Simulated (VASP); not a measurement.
# Si3Ge (P-4m2) in VASP: further runs

The runs below take Si3Ge through single point, with PBE.

Program: VASP 6.6.1. These are calculated values, not measurements. Logs are shortened: lines on timing, memory, paths and dates and some standing lists are left out, and cuts for length are marked.

## (1) The cell of the first run

It takes space group P-4m2 (No. 115, tetragonal). The conventional cell has a = 3.888 Å, b = 3.888 Å, c = 5.484 Å, α = 90.00°, β = 90.00°, γ = 90.00°. Si (site symmetry 2mm) has 2 Si at 2.36 Å and 2 Ge at 2.39 Å within 3.1 Å. Within 3.1 Å of Si (site symmetry -4m2) lie 4 Si at 2.36 Å. Within 3.2 Å of Ge (site symmetry -4m2) lie 4 Si at 2.39 Å.

## (2) Single point, PBE

INCAR

```
PREC = Accurate
ENCUT = 500
EDIFF = 1E-6
ISMEAR = 0
SIGMA = 0.01
LREAL = F
LASPH = T
NELM = 120
ALGO = Normal
ISIF = 2
LWAVE = F
LCHARG = F
GGA = PE
NBANDS = 21
GGA_COMPAT = F
```

KPOINTS

```
regular mesh
0
Gamma
  4 4 4
```

POSCAR

```
Si3Ge
1.0
    3.8880966177      0.0000000000      0.0000000000
    0.0000000000      3.8880966177      0.0000000000
    0.0000000000      0.0000000000      5.4836775972
Si Ge
3 1
Direct
    0.5000000000      0.0000000000      0.7548774920
    0.5000000000      0.5000000000      0.0000000000
    0.0000000000      0.5000000000      0.2451225080
    0.0000000000      0.0000000000      0.5000000000
```

Potentials or basis: VASP PAW PBE potentials, release 64 (Si, Ge_d).

Launch:

```console
$ cat potpaw_PBE.64/Si/POTCAR potpaw_PBE.64/Ge_d/POTCAR > POTCAR
$ mpirun -np 1 vasp_std > vasp.out
```

OUTCAR:

```text
PREC = Accurate
   ENCUT = 500
   EDIFF = 1E-6
   ISMEAR = 0
   LREAL = F
   LASPH = T
   NELM = 120
   ISIF = 2
   GGA = PE

 ion  position               nearest neighbor table
   1  0.500  0.000  0.755-   2 2.36   2 2.36   4 2.39   4 2.39
   2  0.500  0.500  0.000-   1 2.36   3 2.36   1 2.36   3 2.36
   3  0.000  0.500  0.245-   2 2.36   2 2.36   4 2.39   4 2.39
   4  0.000  0.000  0.500-   1 2.39   3 2.39   3 2.39   1 2.39

  LATTYP: Found a simple tetragonal cell.
 ALAT       =     3.8880966177
 C/A-ratio  =     1.4103758565

  Lattice vectors:

 A1 = (   3.8880966177,   0.0000000000,   0.0000000000)
 A2 = (   0.0000000000,   3.8880966177,   0.0000000000)
 A3 = (   0.0000000000,   0.0000000000,   5.4836775972)

Analysis of symmetry for initial positions (statically):
=====================================================================
 Subroutine PRICEL returns:
 Original cell was already a primitive cell.

 Routine SETGRP: Setting up the symmetry group for a
 simple tetragonal supercell.

 Subroutine GETGRP returns: Found  8 space group operations
 (whereof  8 operations were pure point group operations)
 out of a pool of 16 trial point group operations.

The static configuration has the point symmetry D_2d.

Analysis of symmetry for dynamics (positions and initial velocities):
=====================================================================
 Subroutine PRICEL returns:
 Original cell was already a primitive cell.

 Routine SETGRP: Setting up the symmetry group for a
 simple tetragonal supercell.

 Subroutine GETGRP returns: Found  8 space group operations
 (whereof  8 operations were pure point group operations)
 out of a pool of 16 trial point group operations.

The dynamic configuration has the point symmetry D_2d.

 Subroutine INISYM returns: Found  8 space group operations
 (whereof  8 operations are pure point group operations),
 and found     1 'primitive' translations

----------------------------------------------------------------------------------------

                                     Primitive cell

  volume of cell :      82.8984

  direct lattice vectors                    reciprocal lattice vectors
     3.888096618  0.000000000  0.000000000     0.257195255  0.000000000  0.000000000
     0.000000000  3.888096618  0.000000000     0.000000000  0.257195255  0.000000000
     0.000000000  0.000000000  5.483677597     0.000000000  0.000000000  0.182359371

  length of vectors
     3.888096618  3.888096618  5.483677597     0.257195255  0.257195255  0.182359371

  position of ions in fractional coordinates (direct lattice)
     0.500000000  0.000000000  0.754877492
     0.500000000  0.500000000  0.000000000
     0.000000000  0.500000000  0.245122508
     0.000000000  0.000000000  0.500000000

  ion indices of the primitive-cell ions
   primitive index   ion index
                 1           1
                 2           2
                 3           3
                 4           4

----------------------------------------------------------------------------------------

 KPOINTS: regular mesh

Automatic generation of k-mesh.
 Grid dimensions read from file:
 generate k-points for:    4    4    4

 Generating k-lattice:

  Cartesian coordinates                     Fractional coordinates (reciprocal lattice)
     0.064298814  0.000000000  0.000000000     0.250000000  0.000000000  0.000000000
     0.000000000  0.064298814  0.000000000     0.000000000  0.250000000  0.000000000
     0.000000000  0.000000000  0.045589843     0.000000000  0.000000000  0.250000000

  Length of vectors
     0.064298814  0.064298814  0.045589843

  Shift w.r.t. Gamma in fractional coordinates (k-lattice)
     0.000000000  0.000000000  0.000000000

 Subroutine IBZKPT returns following result:
 ===========================================

 Found     18 irreducible k-points:

 Following reciprocal coordinates:
            Coordinates               Weight
  0.000000  0.000000  0.000000      1.000000
  0.250000  0.000000  0.000000      4.000000
  0.500000  0.000000  0.000000      2.000000
  0.250000  0.250000  0.000000      4.000000
  0.500000  0.250000  0.000000      4.000000
  0.500000  0.500000  0.000000      1.000000
[... 10 lines left out ...]
  0.500000  0.250000  0.500000      4.000000
  0.500000  0.500000  0.500000      1.000000
   k-points           NKPTS =     18   k-points in BZ     NKDIM =     18   number of bands    NBANDS=     21
   number of dos      NEDOS =    301   number of ions     NIONS =      4
   total plane-waves  NPLWV =  31360
   dimension x,y,z NGX =    28 NGY =   28 NGZ =   40
   dimension x,y,z NGXF=    56 NGYF=   56 NGZF=   80
   ions per type =               3   1
   NGX,Y,Z   is equivalent  to a cutoff of  11.97, 11.97, 12.13 a.u.
   NGXF,Y,Z  is equivalent  to a cutoff of  23.94, 23.94, 24.25 a.u.
 SYSTEM =  unknown system
   PREC   = accura    normal or accurate (medium, high low for compatibility)
   ISTART =      0    job   : 0-new  1-cont  2-samecut
   ICHARG =      2    charge: 1-file 2-atom 10-const
   ISPIN  =      1    spin polarized calculation?
   LNONCOLLINEAR =      F non collinear calculations
   LSORBIT =      F    spin-orbit coupling
   LASPH  =      T    aspherical Exc in radial PAW
   ENCUT  =  500.0 eV  36.75 Ry    6.06 a.u.   7.09  7.09 10.00*2*pi/ulx,y,z
   NELM   =    120;   NELMIN=  2; NELMDL= -5     # of ELM steps
   EDIFF  = 0.1E-05   stopping-criterion for ELM
   LREAL  =      F    real-space projection
   EDIFFG = 0.1E-04   stopping-criterion for IOM
   NSW    =      0    number of steps for IOM
   IBRION =     -1    ionic relax: 0-MD 1-quasi-New 2-CG
   NFREE  =      0    steps in history (QN), initial steepest desc. (CG)
   ISIF   =      2    stress and relaxation
   ISYM   =      2    0-nonsym 1-usesym 2-fastsym
   POTIM  = 0.5000    time-step for ionic-motion
   TEBEG  =    0.0;   TEEND  =   0.0 temperature during run
   PSTRESS=    0.0 pullay stress
   NELECT =      26.0000    total number of electrons
   NUPDOWN=      -1.0000    fix difference up-down
   EMIN   =  10.00;   EMAX   =-10.00  energy-range for DOS
   EFERMI =   0.00;   METHOD = LEGACY
   ISMEAR =     0;   SIGMA  =   0.01  broadening in eV -4-tet -1-fermi 0-gaus
   EFERMI_NEDOS =   21; number of points for ismear=-14 and -15
   IALGO  =     38    algorithm
   IMIX   =      4    mixing-type and parameters
     AMIX     =   0.40;   BMIX     =  1.00
     AMIX_MAG =   1.60;   BMIX_MAG =  1.00
  volume/ion in A,a.u.               =      20.72       139.86
  Fermi-wavevector in a.u.,A,eV,Ry     =   1.112288  2.101920 16.832920  1.237185
  Thomas-Fermi vector in A             =   2.248861
   LORBIT       =      0    0 simple, 1 ext, 2 COOP (PROOUT), +10 PAW based schemes
   GGA     = PE    functional components
   LHFCALC =     F    Hartree Fock is set to
   AEXX    =    0.0000 exact exchange contribution
   IVDW    =     0    specifies the selected vdW correction
   LEPSILON=     F    determine dielectric tensor
   LRPA    =     F    only Hartree local field effects (RPA)
 non-spin polarized calculation
 Gauss-broadening in eV      SIGMA  =   0.01
  energy-cutoff  :      500.00
  volume of cell :       82.90
 maximum number of plane-waves:      2116
   NGX = 15   NGY = 15   NGZ = 19

 number of electron      26.0000032 magnetization

 Free energy of the ion-electron system (eV)
  ---------------------------------------------------
  ext. energy  EPLUGINS =         0.00000000
  ---------------------------------------------------
  free energy    TOTEN  =       -20.58776305 eV

  energy without entropy =      -20.58776305  energy(sigma->0) =      -20.58776305

 E-fermi :   5.6588     XC(G=0):  -9.5348

 val. band max:        5.5883270004   @ k =   0.0000   0.0000   0.0000
 cond. band min:       5.9689692701   @ k =   0.5000   0.5000   0.0000
 fundamental gap:      0.3806422697
 Fermi energy:         5.6587817724

 k-point     1 :       0.0000    0.0000    0.0000
  band No.  band energies     occupation
      1     -18.6253      2.00000
      2     -18.6210      2.00000
      3     -18.6210      2.00000
      4     -18.6024      2.00000
      5     -18.5894      2.00000
      6      -6.5855      2.00000
[... 13 lines left out ...]
     20      13.1274      0.00000
     21      13.5356      0.00000

 k-point     2 :       0.2500    0.0000    0.0000
  band No.  band energies     occupation
      1     -18.6238      2.00000
      2     -18.6209      2.00000
      3     -18.6208      2.00000
      4     -18.6009      2.00000
      5     -18.5906      2.00000
      6      -6.0608      2.00000
[... 13 lines left out ...]
     20      12.0498      0.00000
     21      13.1405      0.00000

 k-point     3 :       0.5000    0.0000    0.0000
  band No.  band energies     occupation
      1     -18.6252      2.00000
      2     -18.6208      2.00000
      3     -18.6181      2.00000
      4     -18.5988      2.00000
      5     -18.5918      2.00000
      6      -4.7908      2.00000
[... 13 lines left out ...]
     20      11.3694      0.00000
     21      11.6245      0.00000
[... 313 lines left out ...]
 k-point    17 :       0.5000    0.2500    0.5000
  band No.  band energies     occupation
      1     -18.6251      2.00000
      2     -18.6230      2.00000
      3     -18.6130      2.00000
      4     -18.5981      2.00000
      5     -18.5931      2.00000
      6      -4.0261      2.00000
[... 13 lines left out ...]
     20      12.7020      0.00000
     21      12.8143      0.00000

 k-point    18 :       0.5000    0.5000    0.5000
  band No.  band energies     occupation
      1     -18.6249      2.00000
      2     -18.6249      2.00000
      3     -18.6087      2.00000
      4     -18.5972      2.00000
      5     -18.5945      2.00000
      6      -2.9496      2.00000
[... 13 lines left out ...]
     20      10.6561      0.00000
     21      10.6561      0.00000

------------------------ aborting loop because EDIFF is reached ----------------------------------------

  FORCE on cell =-STRESS in cart. coord.  units (eV):
  Direction    XX          YY          ZZ          XY          YZ          ZX
  --------------------------------------------------------------------------------------
  -------------------------------------------------------------------------------------
  Total        1.1494647      1.1494647      0.5303647      0.0000000      0.0000000      0.0000000
  in kB       22.2157112     22.2157112     10.2503620      0.0000000      0.0000000      0.0000000
  external PRESSURE =      18.2272615 kB  Pullay stress =       0.0000000 kB

 VOLUME and BASIS-vectors are now :
 -----------------------------------------------------------------------------
  energy-cutoff  :      500.00
  volume of cell :       82.90
      direct lattice vectors                 reciprocal lattice vectors
     3.888096618  0.000000000  0.000000000     0.257195255  0.000000000  0.000000000
     0.000000000  3.888096618  0.000000000     0.000000000  0.257195255  0.000000000
     0.000000000  0.000000000  5.483677597     0.000000000  0.000000000  0.182359371

 POSITION                                       TOTAL-FORCE (eV/Angst)
 -----------------------------------------------------------------------------------
      1.94405      0.00000      4.13950         0.000000      0.000000      0.097488
      1.94405      1.94405      0.00000         0.000000     -0.000000      0.000000
      0.00000      1.94405      1.34417         0.000000      0.000000     -0.097488
      0.00000      0.00000      2.74184        -0.000000      0.000000      0.000000
 -----------------------------------------------------------------------------------
    total drift:                               -0.000000     -0.000000      0.000000

  FREE ENERGIE OF THE ION-ELECTRON SYSTEM (eV)
  ---------------------------------------------------
  free  energy   TOTEN  =       -20.5877630462 eV

  energy  without entropy=      -20.5877630462  energy(sigma->0) =      -20.58776305
```

Wall time 36 s (1 thread of Intel Xeon 8481C, shared host); peak memory 0.18 GiB.

Results:

```
Free energy            : -20.5878 eV
Pressure               : 1.8 GPa
Largest force          : 0.097 eV/Å
Band gap on the k mesh : 0.38 eV (least direct gap 0.63 eV)
```

Forces on the atoms (eV/Å):
```
Si   0.000  0.000  0.097
Si   0.000  0.000  0.000
Si   0.000  0.000 -0.097
Ge   0.000  0.000  0.000
```

Stress tensor (GPa, compression positive):
```
2.22 0.00 0.00
0.00 2.22 0.00
0.00 0.00 1.03
```

Levels at points of the mesh, in eV from the valence-band top:
| k point | band 10 | band 11 | band 12 | band 13 | band 14 | band 15 | band 16 | band 17 |
| --- | --- | --- | --- | --- | --- | --- | --- | --- |
| (0.00, 0.00, 0.00) | -2.93 | -0.03 | 0.00 | 0.00 | 0.63 | 0.80 | 2.48 | 2.54 |
| (0.50, 0.00, 0.00) | -3.80 | -3.74 | -1.52 | -1.26 | 2.16 | 2.53 | 4.63 | 4.82 |
| (0.50, 0.50, 0.00) | -2.96 | -2.90 | -2.90 | -2.85 | 0.38 | 0.82 | 0.82 | 0.96 |
| (0.00, 0.00, 0.50) | -2.06 | -2.06 | -1.82 | -1.82 | 0.91 | 1.23 | 3.09 | 3.19 |
| (0.50, 0.00, 0.50) | -1.43 | -1.27 | -1.22 | -1.11 | 0.97 | 1.41 | 3.23 | 3.34 |
| (0.50, 0.50, 0.50) | -3.88 | -3.88 | -3.88 | -3.80 | 4.21 | 4.38 | 4.38 | 4.53 |

A k mesh can miss the band edges.

## (3) Single point, PBE

INCAR

```
SYSTEM = Si3Ge
ALGO = Normal ; EDIFF = 1E-6
ENCUT = 500 ; GGA = PE
GGA_COMPAT = .False. ; ISIF = 2
ISMEAR = 0 ; LASPH = .True.
LCHARG = .True. ; LELF = .True.
LREAL = .False. ; LVHAR = .True.
LWAVE = .False. ; NBANDS = 21
NELM = 120 ; PREC = Accurate
SIGMA = 0.01
```

KPOINTS

```
k-points
0
Gamma
  4 4 2
  0 0 0
```

POSCAR is that of step 2.

Potentials or basis: VASP PAW PBE potentials, release 64 (Si, Ge_d).

Launch:

```console
$ cat potpaw_PBE.64/Si/POTCAR potpaw_PBE.64/Ge_d/POTCAR > POTCAR
$ mpirun -np 1 vasp_std > vasp.out
```

OUTCAR:

```text
SYSTEM = Si3Ge
   EDIFF = 1E-6
   ENCUT = 500
   GGA = PE
   ISIF = 2
   ISMEAR = 0
   LASPH = .True.
   LREAL = .False.
   NELM = 120
   PREC = Accurate

 ion  position               nearest neighbor table
   1  0.500  0.000  0.755-   2 2.36   2 2.36   4 2.39   4 2.39
   2  0.500  0.500  0.000-   1 2.36   3 2.36   1 2.36   3 2.36
   3  0.000  0.500  0.245-   2 2.36   2 2.36   4 2.39   4 2.39
   4  0.000  0.000  0.500-   1 2.39   3 2.39   3 2.39   1 2.39

  LATTYP: Found a simple tetragonal cell.
 ALAT       =     3.8880966177
 C/A-ratio  =     1.4103758565

  Lattice vectors:

 A1 = (   3.8880966177,   0.0000000000,   0.0000000000)
 A2 = (   0.0000000000,   3.8880966177,   0.0000000000)
 A3 = (   0.0000000000,   0.0000000000,   5.4836775972)

Analysis of symmetry for initial positions (statically):
=====================================================================
 Subroutine PRICEL returns:
 Original cell was already a primitive cell.

 Routine SETGRP: Setting up the symmetry group for a
[... 155 lines left out ...]
  free energy    TOTEN  =       -20.57029940 eV

  energy without entropy =      -20.57029940  energy(sigma->0) =      -20.57029940

 E-fermi :   5.6625     XC(G=0):  -9.5346

 val. band max:        5.5899646642   @ k =   0.0000   0.0000   0.0000
 cond. band min:       5.9712018095   @ k =   0.5000   0.5000   0.0000
 fundamental gap:      0.3812371452
 Fermi energy:         5.6624854855

 k-point     1 :       0.0000    0.0000    0.0000
  band No.  band energies     occupation
      1     -18.6210      2.00000
      2     -18.6163      2.00000
      3     -18.6163      2.00000
      4     -18.5976      2.00000
      5     -18.5850      2.00000
      6      -6.5842      2.00000
[... 277 lines left out ...]
     20      10.6569      0.00000
     21      10.6569      0.00000

------------------------ aborting loop because EDIFF is reached ----------------------------------------

  FORCE on cell =-STRESS in cart. coord.  units (eV):
  Direction    XX          YY          ZZ          XY          YZ          ZX
  --------------------------------------------------------------------------------------
  -------------------------------------------------------------------------------------
  Total        1.2278088      1.2278088      0.4364913      0.0000000      0.0000000      0.0000000
  in kB       23.7298671     23.7298671      8.4360704      0.0000000      0.0000000      0.0000000
  external PRESSURE =      18.6319349 kB  Pullay stress =       0.0000000 kB

 VOLUME and BASIS-vectors are now :
 -----------------------------------------------------------------------------
  energy-cutoff  :      500.00
  volume of cell :       82.90
      direct lattice vectors                 reciprocal lattice vectors
     3.888096618  0.000000000  0.000000000     0.257195255  0.000000000  0.000000000
     0.000000000  3.888096618  0.000000000     0.000000000  0.257195255  0.000000000
     0.000000000  0.000000000  5.483677597     0.000000000  0.000000000  0.182359371

 POSITION                                       TOTAL-FORCE (eV/Angst)
 -----------------------------------------------------------------------------------
      1.94405      0.00000      4.13950         0.000000     -0.000000      0.105255
      1.94405      1.94405      0.00000        -0.000000      0.000000      0.000000
      0.00000      1.94405      1.34417         0.000000     -0.000000     -0.105255
      0.00000      0.00000      2.74184         0.000000     -0.000000      0.000000
 -----------------------------------------------------------------------------------
    total drift:                               -0.000000      0.000000      0.000000

  FREE ENERGIE OF THE ION-ELECTRON SYSTEM (eV)
  ---------------------------------------------------
  free  energy   TOTEN  =       -20.5702994029 eV

  energy  without entropy=      -20.5702994029  energy(sigma->0) =      -20.57029940
```

It took 16 s on 1 thread of Intel Xeon (Emerald Rapids), shared host; peak memory 0.18 GiB.

What came out:

| Quantity | Value |
| --- | --- |
| Free energy | -20.5703 eV |
| Pressure | 1.9 GPa |
| Largest force | 0.105 eV/Å |
| Band gap on the k mesh | 0.38 eV (least direct gap 0.63 eV) |

Forces in eV/Å, atoms in the order of the input:
```
Si   0.000  0.000  0.105
Si   0.000  0.000  0.000
Si   0.000  0.000 -0.105
Ge   0.000  0.000  0.000
```

Caveat: the k points lie up to 0.57 Å⁻¹ apart.
